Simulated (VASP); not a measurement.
# NbIn2Se3 (Cmmm) in VASP: notebook, part 2 of 2

VASP 6.6.1.

**3. Single point, PBE**

This run uses another cell than the first one, of 33.59 Å³/atom.

Input file INCAR:

```
PREC = Accurate
ENCUT = 500
EDIFF = 1E-6
ISMEAR = 0
SIGMA = 0.15
LREAL = False
LASPH = True
NELM = 120
ALGO = Normal
ISIF = 2
LWAVE = False
LCHARG = False
GGA = PE
NBANDS = 38
GGA_COMPAT = False
```

Input file KPOINTS:

```
regular mesh
0
Gamma
  3 3 2
```

Input file POSCAR:

```
NbIn2Se3
1.0
    4.3467694900     -4.9437819396      0.0000000000
    4.3467694900      4.9437819396      0.0000000000
    0.0000000000      0.0000000000      4.6896186392
Nb In Se
1 2 3
Direct
    0.5000000000      0.5000000000      0.5000000000
    0.8367142101      0.8367142101      0.5000000000
    0.1632857899      0.1632857899      0.5000000000
    0.0000000000      0.5000000000      0.5000000000
    0.5000000000      0.0000000000      0.5000000000
    0.0000000000      0.0000000000      0.0000000000
```

Potentials or basis: VASP PAW PBE potentials, release 64 (Nb_sv, In_d, Se).

Started as:

```console
$ cat potpaw_PBE.64/Nb_sv/POTCAR potpaw_PBE.64/In_d/POTCAR potpaw_PBE.64/Se/POTCAR > POTCAR
$ mpirun -np 1 vasp_std > vasp.out
```

OUTCAR:

```text
PREC = Accurate
   ENCUT = 500
   EDIFF = 1E-6
   ISMEAR = 0
   LREAL = False
   LASPH = True
   NELM = 120
   ISIF = 2
   GGA = PE

 ion  position               nearest neighbor table
   1  0.500  0.500  0.500-   2 2.93   3 2.93
   2  0.837  0.837  0.500-   4 2.58   5 2.58   6 2.74   6 2.74   3 2.84   1 2.93
   3  0.163  0.163  0.500-   4 2.58   5 2.58   6 2.74   6 2.74   2 2.84   1 2.93
   4  0.000  0.500  0.500-   2 2.58   3 2.58
   5  0.500  0.000  0.500-   2 2.58   3 2.58
   6  0.000  0.000  0.000-   2 2.74   3 2.74   2 2.74   3 2.74

  LATTYP: Found a base centered orthorhombic cell.
 ALAT       =     8.6935389800
 B/A-ratio  =     1.1373462409
 C/A-ratio  =     0.5394372361

  Lattice vectors:

 A1 = (   4.3467694900,  -4.9437819396,   0.0000000000)
 A2 = (   4.3467694900,   4.9437819396,   0.0000000000)
 A3 = (   0.0000000000,   0.0000000000,   4.6896186392)

Analysis of symmetry for initial positions (statically):
=====================================================================
 Subroutine PRICEL returns:
 Original cell was already a primitive cell.

 Routine SETGRP: Setting up the symmetry group for a
 base centered orthorhombic supercell.

 Subroutine GETGRP returns: Found  8 space group operations
 (whereof  8 operations were pure point group operations)
 out of a pool of  8 trial point group operations.

The static configuration has the point symmetry D_2h.

Analysis of symmetry for dynamics (positions and initial velocities):
=====================================================================
 Subroutine PRICEL returns:
 Original cell was already a primitive cell.

 Routine SETGRP: Setting up the symmetry group for a
 base centered orthorhombic supercell.

 Subroutine GETGRP returns: Found  8 space group operations
 (whereof  8 operations were pure point group operations)
 out of a pool of  8 trial point group operations.

The dynamic configuration has the point symmetry D_2h.

 Subroutine INISYM returns: Found  8 space group operations
 (whereof  8 operations are pure point group operations),
 and found     1 'primitive' translations

----------------------------------------------------------------------------------------

                                     Primitive cell

  volume of cell :     201.5549

  direct lattice vectors                    reciprocal lattice vectors
     4.346769490 -4.943781940  0.000000000     0.115027954 -0.101137147  0.000000000
     4.346769490  4.943781940  0.000000000     0.115027954  0.101137147  0.000000000
     0.000000000  0.000000000  4.689618639     0.000000000  0.000000000  0.213236955

  length of vectors
     6.582961709  6.582961709  4.689618639     0.153167074  0.153167074  0.213236955

  position of ions in fractional coordinates (direct lattice)
     0.500000000  0.500000000  0.500000000
     0.836714210  0.836714210  0.500000000
     0.163285790  0.163285790  0.500000000
     0.000000000  0.500000000  0.500000000
     0.500000000  0.000000000  0.500000000
     0.000000000  0.000000000  0.000000000

  ion indices of the primitive-cell ions
[... 28 lines left out ...]

 Subroutine IBZKPT returns following result:
 ===========================================

 Found      8 irreducible k-points:

 Following reciprocal coordinates:
            Coordinates               Weight
  0.000000  0.000000  0.000000      1.000000
  0.333333 -0.000000  0.000000      4.000000
  0.333333  0.333333  0.000000      2.000000
 -0.333333  0.333333  0.000000      2.000000
  0.000000  0.000000  0.500000      1.000000
  0.333333 -0.000000  0.500000      4.000000
  0.333333  0.333333  0.500000      2.000000
 -0.333333  0.333333  0.500000      2.000000
   k-points           NKPTS =      8   k-points in BZ     NKDIM =      8   number of bands    NBANDS=     38
   number of dos      NEDOS =    301   number of ions     NIONS =      6
   total plane-waves  NPLWV =  82944
   dimension x,y,z NGX =    48 NGY =   48 NGZ =   36
   dimension x,y,z NGXF=    96 NGYF=   96 NGZF=   72
   ions per type =               1   2   3
   NGX,Y,Z   is equivalent  to a cutoff of  12.12, 12.12, 12.76 a.u.
   NGXF,Y,Z  is equivalent  to a cutoff of  24.24, 24.24, 25.52 a.u.
 SYSTEM =  unknown system
   PREC   = accura    normal or accurate (medium, high low for compatibility)
   ISTART =      0    job   : 0-new  1-cont  2-samecut
   ICHARG =      2    charge: 1-file 2-atom 10-const
   ISPIN  =      1    spin polarized calculation?
   LNONCOLLINEAR =      F non collinear calculations
   LSORBIT =      F    spin-orbit coupling
   LASPH  =      T    aspherical Exc in radial PAW
   ENCUT  =  500.0 eV  36.75 Ry    6.06 a.u.  12.00 12.00  8.55*2*pi/ulx,y,z
   NELM   =    120;   NELMIN=  2; NELMDL= -5     # of ELM steps
   EDIFF  = 0.1E-05   stopping-criterion for ELM
   LREAL  =      F    real-space projection
   EDIFFG = 0.1E-04   stopping-criterion for IOM
   NSW    =      0    number of steps for IOM
   IBRION =     -1    ionic relax: 0-MD 1-quasi-New 2-CG
   NFREE  =      0    steps in history (QN), initial steepest desc. (CG)
   ISIF   =      2    stress and relaxation
   ISYM   =      2    0-nonsym 1-usesym 2-fastsym
   POTIM  = 0.5000    time-step for ionic-motion
   TEBEG  =    0.0;   TEEND  =   0.0 temperature during run
   PSTRESS=    0.0 pullay stress
   NELECT =      57.0000    total number of electrons
   NUPDOWN=      -1.0000    fix difference up-down
   EMIN   =  10.00;   EMAX   =-10.00  energy-range for DOS
   EFERMI =   0.00;   METHOD = LEGACY
   ISMEAR =     0;   SIGMA  =   0.15  broadening in eV -4-tet -1-fermi 0-gaus
   EFERMI_NEDOS =   21; number of points for ismear=-14 and -15
   IALGO  =     38    algorithm
   IMIX   =      4    mixing-type and parameters
     AMIX     =   0.40;   BMIX     =  1.00
     AMIX_MAG =   1.60;   BMIX_MAG =  1.00
  volume/ion in A,a.u.               =      33.59       226.69
  Fermi-wavevector in a.u.,A,eV,Ry     =   1.074571  2.030646 15.710699  1.154704
  Thomas-Fermi vector in A             =   2.210403
   LORBIT       =      0    0 simple, 1 ext, 2 COOP (PROOUT), +10 PAW based schemes
   GGA     = PE    functional components
   LHFCALC =     F    Hartree Fock is set to
   AEXX    =    0.0000 exact exchange contribution
   IVDW    =     0    specifies the selected vdW correction
   LEPSILON=     F    determine dielectric tensor
   LRPA    =     F    only Hartree local field effects (RPA)
 non-spin polarized calculation
 Gauss-broadening in eV      SIGMA  =   0.15
  energy-cutoff  :      500.00
  volume of cell :      201.55
 maximum number of plane-waves:      5138
   NGX = 23   NGY = 23   NGZ = 17

 number of electron      57.0000011 magnetization

 Free energy of the ion-electron system (eV)
  ---------------------------------------------------
  ext. energy  EPLUGINS =         0.00000000
  ---------------------------------------------------
  free energy    TOTEN  =       -22.17765178 eV

  energy without entropy =      -22.09909721  energy(sigma->0) =      -22.13837450

 E-fermi :   2.7192     XC(G=0):  -8.2917

 val. band max:        2.6161993861   @ k =   0.0000   0.0000   0.5000
 cond. band min:       2.7209732416   @ k =   0.0000   0.0000   0.0000
 fundamental gap:      0.1047738555
 Fermi energy:         2.7192235395

 k-point     1 :       0.0000    0.0000    0.0000
  band No.  band energies     occupation
      1     -53.2059      2.00000
      2     -29.3942      2.00000
      3     -29.2155      2.00000
      4     -29.0726      2.00000
      5     -12.1960      2.00000
      6     -11.9610      2.00000
[... 317 lines left out ...]
     37       7.3104      0.00000
     38       7.5738      0.00000

------------------------ aborting loop because EDIFF is reached ----------------------------------------

  FORCE on cell =-STRESS in cart. coord.  units (eV):
  Direction    XX          YY          ZZ          XY          YZ          ZX
  --------------------------------------------------------------------------------------
  -------------------------------------------------------------------------------------
  Total       -0.1814894      0.0914346     -0.0015087     -0.0000000      0.0000000      0.0000000
  in kB       -1.4426750      0.7268214     -0.0119931     -0.0000000      0.0000000      0.0000000
  external PRESSURE =      -0.2426156 kB  Pullay stress =       0.0000000 kB

 VOLUME and BASIS-vectors are now :
 -----------------------------------------------------------------------------
  energy-cutoff  :      500.00
  volume of cell :      201.55
      direct lattice vectors                 reciprocal lattice vectors
     4.346769490 -4.943781940  0.000000000     0.115027954 -0.101137147  0.000000000
     4.346769490  4.943781940  0.000000000     0.115027954  0.101137147  0.000000000
     0.000000000  0.000000000  4.689618639     0.000000000  0.000000000  0.213236955

 POSITION                                       TOTAL-FORCE (eV/Angst)
 -----------------------------------------------------------------------------------
      4.34677      0.00000      2.34481         0.000000      0.000000      0.000000
      7.27401      0.00000      2.34481         0.073490      0.000000      0.000000
      1.41953      0.00000      2.34481        -0.073490      0.000000      0.000000
      2.17338      2.47189      2.34481         0.000000     -0.000000      0.000000
      2.17338     -2.47189      2.34481         0.000000     -0.000000      0.000000
      0.00000      0.00000      0.00000         0.000000      0.000000      0.000000
 -----------------------------------------------------------------------------------
    total drift:                               -0.000000     -0.000000     -0.000000

  FREE ENERGIE OF THE ION-ELECTRON SYSTEM (eV)
  ---------------------------------------------------
  free  energy   TOTEN  =       -22.1776517829 eV

  energy  without entropy=      -22.0990972101  energy(sigma->0) =      -22.13837450
```

stdout:

```text
POSCAR found type information on POSCAR NbInSe
 POSCAR found :  3 types and       6 ions
 scaLAPACK will be used
 LDA part: xc-table for (Slater+PW92), standard interpolation
 POSCAR, INCAR and KPOINTS ok, starting setup
 FFT: planning ... GRIDC
 FFT: planning ... GRID_SOFT
 FFT: planning ... GRID
 WAVECAR not read
 entering main loop
```

Run time: 66 s. Hardware: 1 thread of Intel Xeon 8481C, shared host; peak memory 0.3 GiB.

Results:

```yaml
Free_energy: -22.1777 eV
Pressure: 0.0 GPa
Largest_force: 0.073 eV/Å
Band_gap_on_the_k_mesh: zero (an odd number of electrons rules out a gap without spin polarisation)
```

Forces in eV/Å, atoms in the order of the input:
```
Nb   0.000  0.000  0.000
In   0.073  0.000  0.000
In  -0.073  0.000  0.000
Se   0.000  0.000  0.000
Se   0.000  0.000  0.000
Se   0.000  0.000  0.000
```

Caveat: the k points lie up to 0.67 Å⁻¹ apart, too coarse for converged energies and pressures of a metal; spin-orbit coupling is left out, which moves the levels of the heavy elements; an odd number of electrons without spin polarisation forces a metal; a magnetic or distorted state may lie lower.

The gap in the log of VASP goes by the Fermi energy; the results here count the filled bands.